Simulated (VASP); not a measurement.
# Mg5CdS6 (P4/mmm) in VASP: a series of runs

Runs on Mg5CdS6. Level: PBE. Tasks: single point.

Everything below comes from runs of VASP 6.6.1. Logs are shortened: lines on timing, memory, paths and dates and some standing lists are left out, and cuts for length are marked.

## (1) The cell of the first run

It takes space group P4/mmm (No. 123, tetragonal). The conventional cell has a = 3.744 Å, b = 3.744 Å, c = 15.810 Å, α = 90.00°, β = 90.00°, γ = 90.00°. Mg (site symmetry 4mm) has 6 S at 2.58 to 2.65 Å within 3.4 Å. Mg (site symmetry 4/mmm) has 6 S at 2.60 to 2.65 Å within 3.4 Å. Within 3.4 Å of Mg (site symmetry 4mm) lie 6 S at 2.61 to 2.70 Å. Cd (site symmetry 4/mmm) has 6 S at 2.65 to 2.73 Å within 3.5 Å. Within 3.4 Å of S (site symmetry 4/mmm) lie 6 Mg at 2.58 to 2.65 Å. S (site symmetry 4mm) has 6 Mg at 2.60 to 2.65 Å within 3.4 Å. S (site symmetry 4mm) has 5 Mg at 2.59 to 2.65 Å and 1 Cd at 2.73 Å within 3.4 Å. S (site symmetry 4/mmm) has 4 Cd at 2.65 Å and 2 Mg at 2.70 Å within 3.5 Å.

## (2) Single point, PBE

The input, INCAR:

```
PREC = Accurate
ENCUT = 520
EDIFF = 1E-6
ISMEAR = 0
SIGMA = 0.1
LREAL = F
LASPH = T
NELM = 80
ALGO = Normal
ISIF = 2
LWAVE = F
LCHARG = F
GGA = PE
NBANDS = 41
```

The input, KPOINTS:

```
Automatic mesh
0
Gamma
  4 4 1
```

The input, POSCAR:

```
Mg5CdS6
1.0
    3.7440652024      0.0000000000      0.0000000000
    0.0000000000      3.7440652024      0.0000000000
    0.0000000000      0.0000000000     15.8099584952
Mg Cd S
5 1 6
Direct
    0.0000000000      0.0000000000      0.6633658221
    0.5000000000      0.5000000000      0.5000000000
    0.0000000000      0.0000000000      0.3366341779
    0.5000000000      0.5000000000      0.1706933790
    0.5000000000      0.5000000000      0.8293066210
    0.0000000000      0.0000000000      0.0000000000
    0.0000000000      0.0000000000      0.5000000000
    0.5000000000      0.5000000000      0.3356737382
    0.0000000000      0.0000000000      0.1725724623
    0.5000000000      0.5000000000      0.0000000000
    0.0000000000      0.0000000000      0.8274275377
    0.5000000000      0.5000000000      0.6643262618
```

Potentials or basis: VASP PAW PBE potentials, release 64 (Mg, Cd, S).

The run is started by

```console
$ cat potpaw_PBE.64/Mg/POTCAR potpaw_PBE.64/Cd/POTCAR potpaw_PBE.64/S/POTCAR > POTCAR
$ mpirun -np 1 vasp_std > vasp.out
```

OUTCAR:

```text
PREC = Accurate
   ENCUT = 520
   EDIFF = 1E-6
   ISMEAR = 0
   LREAL = F
   LASPH = T
   NELM = 80
   ISIF = 2
   GGA = PE

 ion  position               nearest neighbor table
   1  0.000  0.000  0.663-   7 2.58  11 2.59  12 2.65  12 2.65  12 2.65  12 2.65
   2  0.500  0.500  0.500-   8 2.60  12 2.60   7 2.65   7 2.65   7 2.65   7 2.65
   3  0.000  0.000  0.337-   7 2.58   9 2.59   8 2.65   8 2.65   8 2.65   8 2.65
   4  0.500  0.500  0.171-   8 2.61   9 2.65   9 2.65   9 2.65   9 2.65  10 2.70
   5  0.500  0.500  0.829-  12 2.61  11 2.65  11 2.65  11 2.65  11 2.65  10 2.70
   6  0.000  0.000  0.000-  10 2.65  10 2.65  10 2.65  10 2.65  11 2.73   9 2.73
   7  0.000  0.000  0.500-   1 2.58   3 2.58   2 2.65   2 2.65   2 2.65   2 2.65
   8  0.500  0.500  0.336-   2 2.60   4 2.61   3 2.65   3 2.65   3 2.65   3 2.65
   9  0.000  0.000  0.173-   3 2.59   4 2.65   4 2.65   4 2.65   4 2.65   6 2.73
  10  0.500  0.500  0.000-   6 2.65   6 2.65   6 2.65   6 2.65   4 2.70   5 2.70
  11  0.000  0.000  0.827-   1 2.59   5 2.65   5 2.65   5 2.65   5 2.65   6 2.73
  12  0.500  0.500  0.664-   2 2.60   5 2.61   1 2.65   1 2.65   1 2.65   1 2.65

  LATTYP: Found a simple tetragonal cell.
 ALAT       =     3.7440652024
 C/A-ratio  =     4.2226717860

  Lattice vectors:

 A1 = (   3.7440652024,   0.0000000000,   0.0000000000)
 A2 = (   0.0000000000,   3.7440652024,   0.0000000000)
 A3 = (   0.0000000000,   0.0000000000,  15.8099584952)

Analysis of symmetry for initial positions (statically):
=====================================================================
 Subroutine PRICEL returns:
 Original cell was already a primitive cell.

 Routine SETGRP: Setting up the symmetry group for a
 simple tetragonal supercell.

 Subroutine GETGRP returns: Found 16 space group operations
 (whereof 16 operations were pure point group operations)
 out of a pool of 16 trial point group operations.

The static configuration has the point symmetry D_4h.

Analysis of symmetry for dynamics (positions and initial velocities):
=====================================================================
 Subroutine PRICEL returns:
 Original cell was already a primitive cell.

 Routine SETGRP: Setting up the symmetry group for a
 simple tetragonal supercell.

 Subroutine GETGRP returns: Found 16 space group operations
 (whereof 16 operations were pure point group operations)
 out of a pool of 16 trial point group operations.

The dynamic configuration has the point symmetry D_4h.

 Subroutine INISYM returns: Found 16 space group operations
 (whereof 16 operations are pure point group operations),
 and found     1 'primitive' translations

----------------------------------------------------------------------------------------

                                     Primitive cell

  volume of cell :     221.6244

  direct lattice vectors                    reciprocal lattice vectors
     3.744065202  0.000000000  0.000000000     0.267089366  0.000000000  0.000000000
     0.000000000  3.744065202  0.000000000     0.000000000  0.267089366  0.000000000
     0.000000000  0.000000000 15.809958495     0.000000000  0.000000000  0.063251273

  length of vectors
     3.744065202  3.744065202 15.809958495     0.267089366  0.267089366  0.063251273

  position of ions in fractional coordinates (direct lattice)
     0.000000000  0.000000000  0.663365822
     0.500000000  0.500000000  0.500000000
     0.000000000  0.000000000  0.336634178
     0.500000000  0.500000000  0.170693379
     0.500000000  0.500000000  0.829306621
     0.000000000  0.000000000  0.000000000
     0.000000000  0.000000000  0.500000000
     0.500000000  0.500000000  0.335673738
     0.000000000  0.000000000  0.172572462
     0.500000000  0.500000000  0.000000000
     0.000000000  0.000000000  0.827427538
     0.500000000  0.500000000  0.664326262

  ion indices of the primitive-cell ions
   primitive index   ion index
                 1           1
                 2           2
                 3           3
                 4           4
                 5           5
                 6           6
                 7           7
                 8           8
                 9           9
                10          10
                11          11
                12          12

----------------------------------------------------------------------------------------

 KPOINTS: Automatic mesh

Automatic generation of k-mesh.
 Grid dimensions read from file:
 generate k-points for:    4    4    1

 Generating k-lattice:

  Cartesian coordinates                     Fractional coordinates (reciprocal lattice)
     0.066772341  0.000000000  0.000000000     0.250000000  0.000000000  0.000000000
     0.000000000  0.066772341  0.000000000     0.000000000  0.250000000  0.000000000
     0.000000000  0.000000000  0.063251273     0.000000000  0.000000000  1.000000000

  Length of vectors
     0.066772341  0.066772341  0.063251273

  Shift w.r.t. Gamma in fractional coordinates (k-lattice)
     0.000000000  0.000000000  0.000000000

 Subroutine IBZKPT returns following result:
 ===========================================

 Found      6 irreducible k-points:

 Following reciprocal coordinates:
            Coordinates               Weight
  0.000000  0.000000  0.000000      1.000000
  0.250000  0.000000  0.000000      4.000000
  0.500000  0.000000  0.000000      2.000000
  0.250000  0.250000  0.000000      4.000000
  0.500000  0.250000  0.000000      4.000000
  0.500000  0.500000  0.000000      1.000000
   k-points           NKPTS =      6   k-points in BZ     NKDIM =      6   number of bands    NBANDS=     41
   number of dos      NEDOS =    301   number of ions     NIONS =     12
   total plane-waves  NPLWV =  94080
   dimension x,y,z NGX =    28 NGY =   28 NGZ =  120
   dimension x,y,z NGXF=    56 NGYF=   56 NGZF=  240
   ions per type =               5   1   6
   NGX,Y,Z   is equivalent  to a cutoff of  12.43, 12.43, 12.62 a.u.
   NGXF,Y,Z  is equivalent  to a cutoff of  24.87, 24.87, 25.24 a.u.
 SYSTEM =  unknown system
   PREC   = accura    normal or accurate (medium, high low for compatibility)
   ISTART =      0    job   : 0-new  1-cont  2-samecut
   ICHARG =      2    charge: 1-file 2-atom 10-const
   ISPIN  =      1    spin polarized calculation?
   LNONCOLLINEAR =      F non collinear calculations
   LSORBIT =      F    spin-orbit coupling
   LASPH  =      T    aspherical Exc in radial PAW
   ENCUT  =  520.0 eV  38.22 Ry    6.18 a.u.   6.96  6.96 29.40*2*pi/ulx,y,z
   NELM   =     80;   NELMIN=  2; NELMDL= -5     # of ELM steps
   EDIFF  = 0.1E-05   stopping-criterion for ELM
   LREAL  =      F    real-space projection
   EDIFFG = 0.1E-04   stopping-criterion for IOM
   NSW    =      0    number of steps for IOM
   IBRION =     -1    ionic relax: 0-MD 1-quasi-New 2-CG
   NFREE  =      0    steps in history (QN), initial steepest desc. (CG)
   ISIF   =      2    stress and relaxation
   ISYM   =      2    0-nonsym 1-usesym 2-fastsym
   POTIM  = 0.5000    time-step for ionic-motion
   TEBEG  =    0.0;   TEEND  =   0.0 temperature during run
   PSTRESS=    0.0 pullay stress
   NELECT =      58.0000    total number of electrons
   NUPDOWN=      -1.0000    fix difference up-down
   EMIN   =  10.00;   EMAX   =-10.00  energy-range for DOS
   EFERMI =   0.00;   METHOD = LEGACY
   ISMEAR =     0;   SIGMA  =   0.10  broadening in eV -4-tet -1-fermi 0-gaus
   EFERMI_NEDOS =   21; number of points for ismear=-14 and -15
   IALGO  =     38    algorithm
   IMIX   =      4    mixing-type and parameters
     AMIX     =   0.40;   BMIX     =  1.00
     AMIX_MAG =   1.60;   BMIX_MAG =  1.00
  volume/ion in A,a.u.               =      18.47       124.63
  Fermi-wavevector in a.u.,A,eV,Ry     =   1.047157  1.978839 14.919292  1.096537
  Thomas-Fermi vector in A             =   2.182025
   LORBIT       =      0    0 simple, 1 ext, 2 COOP (PROOUT), +10 PAW based schemes
   GGA     = PE    functional components
   LHFCALC =     F    Hartree Fock is set to
   AEXX    =    0.0000 exact exchange contribution
   IVDW    =     0    specifies the selected vdW correction
   LEPSILON=     F    determine dielectric tensor
   LRPA    =     F    only Hartree local field effects (RPA)
 non-spin polarized calculation
 Gauss-broadening in eV      SIGMA  =   0.10
  energy-cutoff  :      520.00
  volume of cell :      221.62
 maximum number of plane-waves:      5992
 NGX is ok and might be reduce to    28

 number of electron      57.9999998 magnetization

 Free energy of the ion-electron system (eV)
  ---------------------------------------------------
  ext. energy  EPLUGINS =         0.00000000
  ---------------------------------------------------
  free energy    TOTEN  =       -48.11840439 eV

  energy without entropy =      -48.11840439  energy(sigma->0) =      -48.11840439

 E-fermi :   4.2899     XC(G=0):  -9.7285

 val. band max:        3.8154412948   @ k =   0.5000   0.0000   0.0000
 cond. band min:       5.0095914459   @ k =   0.5000   0.5000   0.0000
 fundamental gap:      1.1941501512
 Fermi energy:         4.2898606269

 k-point     1 :       0.0000    0.0000    0.0000
  band No.  band energies     occupation
      1      -9.2066      2.00000
      2      -8.9158      2.00000
      3      -8.7860      2.00000
      4      -8.2750      2.00000
      5      -7.9780      2.00000
      6      -7.6238      2.00000
[... 33 lines left out ...]
     40      10.5873      0.00000
     41      11.0871      0.00000

 k-point     2 :       0.2500    0.0000    0.0000
  band No.  band energies     occupation
      1      -8.8307      2.00000
      2      -8.5825      2.00000
      3      -8.4774      2.00000
      4      -8.0899      2.00000
      5      -7.8488      2.00000
      6      -7.6127      2.00000
[... 170 lines left out ...]
      1      -8.2896      2.00000
      2      -7.6761      2.00000
      3      -7.5784      2.00000
      4      -7.5667      2.00000
      5      -7.5361      2.00000
      6      -7.5128      2.00000
[... 33 lines left out ...]
     40       9.9974      0.00000
     41       9.9974      0.00000

------------------------ aborting loop because EDIFF is reached ----------------------------------------

  FORCE on cell =-STRESS in cart. coord.  units (eV):
  Direction    XX          YY          ZZ          XY          YZ          ZX
  --------------------------------------------------------------------------------------
  -------------------------------------------------------------------------------------
  Total       -0.1627041     -0.1627041     -0.2218759      0.0000000      0.0000000      0.0000000
  in kB       -1.1762277     -1.1762277     -1.6039957      0.0000000      0.0000000      0.0000000
  external PRESSURE =      -1.3188170 kB  Pullay stress =       0.0000000 kB

 VOLUME and BASIS-vectors are now :
 -----------------------------------------------------------------------------
  energy-cutoff  :      520.00
  volume of cell :      221.62
      direct lattice vectors                 reciprocal lattice vectors
     3.744065202  0.000000000  0.000000000     0.267089366  0.000000000  0.000000000
     0.000000000  3.744065202  0.000000000     0.000000000  0.267089366  0.000000000
     0.000000000  0.000000000 15.809958495     0.000000000  0.000000000  0.063251273

 POSITION                                       TOTAL-FORCE (eV/Angst)
 -----------------------------------------------------------------------------------
      0.00000      0.00000     10.48779        -0.000000     -0.000000      0.022480
      1.87203      1.87203      7.90498        -0.000000     -0.000000      0.000000
      0.00000      0.00000      5.32217        -0.000000     -0.000000     -0.022480
      1.87203      1.87203      2.69866        -0.000000      0.000000     -0.005054
      1.87203      1.87203     13.11130         0.000000      0.000000      0.005054
      0.00000      0.00000      0.00000        -0.000000     -0.000000      0.000000
      0.00000      0.00000      7.90498        -0.000000     -0.000000      0.000000
      1.87203      1.87203      5.30699        -0.000000     -0.000000      0.022121
      0.00000      0.00000      2.72836         0.000000     -0.000000      0.043159
      1.87203      1.87203      0.00000        -0.000000     -0.000000      0.000000
      0.00000      0.00000     13.08160        -0.000000     -0.000000     -0.043159
      1.87203      1.87203     10.50297        -0.000000     -0.000000     -0.022121
 -----------------------------------------------------------------------------------
    total drift:                               -0.000000      0.000000     -0.000000

  FREE ENERGIE OF THE ION-ELECTRON SYSTEM (eV)
  ---------------------------------------------------
  free  energy   TOTEN  =       -48.1184043872 eV

  energy  without entropy=      -48.1184043872  energy(sigma->0) =      -48.11840439
```

Run time: 42 s. Hardware: 1 thread of Intel Xeon Platinum 8488C (Sapphire Rapids), shared host; peak memory 0.3 GiB.

What came out:

- Free energy: -48.1184 eV
- Pressure: -0.1 GPa
- Largest force: 0.043 eV/Å
- Band gap on the k mesh: 1.19 eV (least direct gap 1.93 eV)

Forces in eV/Å, atoms in the order of the input:
```
Mg   0.000  0.000  0.022
Mg   0.000  0.000  0.000
Mg   0.000  0.000 -0.022
Mg   0.000  0.000 -0.005
Mg   0.000  0.000  0.005
Cd   0.000  0.000  0.000
S    0.000  0.000  0.000
S    0.000  0.000  0.022
S    0.000  0.000  0.043
S    0.000  0.000  0.000
S    0.000  0.000 -0.043
S    0.000  0.000 -0.022
```

Levels at points of the mesh, in eV from the valence-band top:
| k point | band 27 | band 28 | band 29 | band 30 | band 31 | band 32 |
| --- | --- | --- | --- | --- | --- | --- |
| (0.00, 0.00, 0.00) | -0.56 | -0.50 | -0.50 | 1.43 | 2.57 | 3.09 |
| (0.50, 0.00, 0.00) | -1.01 | -0.88 | 0.00 | 4.11 | 4.22 | 4.41 |
| (0.50, 0.50, 0.00) | -2.12 | -2.06 | -2.06 | 1.19 | 2.17 | 3.36 |

A k mesh can miss the band edges.

(Continued in part 2 of 2.)
